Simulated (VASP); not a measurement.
Runs of VASP 6.6.1 on KLa (L11 type). The structure is that of space group R-3m (No. 166), or close to it. The cells are those of the table. 

| task | cell | gap on the mesh (eV) | pressure (GPa) |
| --- | --- | --- | --- |
| electric field gradients | a = 7.666 Å, angles 28.3°, 2 atoms | none | (a) |
| single point | a = 7.896 Å, angles 28.3°, 2 atoms | none | -0.7 |
| electric field gradients | a = 7.587 Å, angles 28.3°, 2 atoms | none | 0.9 |
| electric field gradients | a = 7.744 Å, angles 28.3°, 2 atoms | none | 0.0 |

Alike in all rows: level PBE; potentials or basis VASP PAW PBE potentials, release 64 (K_sv, La); no spin polarisation; k mesh 11 × 11 × 11; cutoff (eV) 520; smearing fermi-dirac 0.05 eV.

Question: Fill in the values left out.

Answer: (a) 0.4.

Caveats: spin-orbit coupling is left out, which moves the levels of the heavy elements.

A k mesh can miss the band edges, and the runs leave out spin-orbit coupling on La.

A gap of «none» marks levels without a gap at the run's occupations.

Timing: 4 timed runs behind this (inputs of 2 atoms) took 8.4 to 13 min of wall time each, on one MPI rank of AMD EPYC 9R45 (Zen 5). Among them: PBE single point, 8.4 min. Launch command: `mpirun -np 1 vasp_std > vasp.out`. The hosts were shared, so the times are rough.
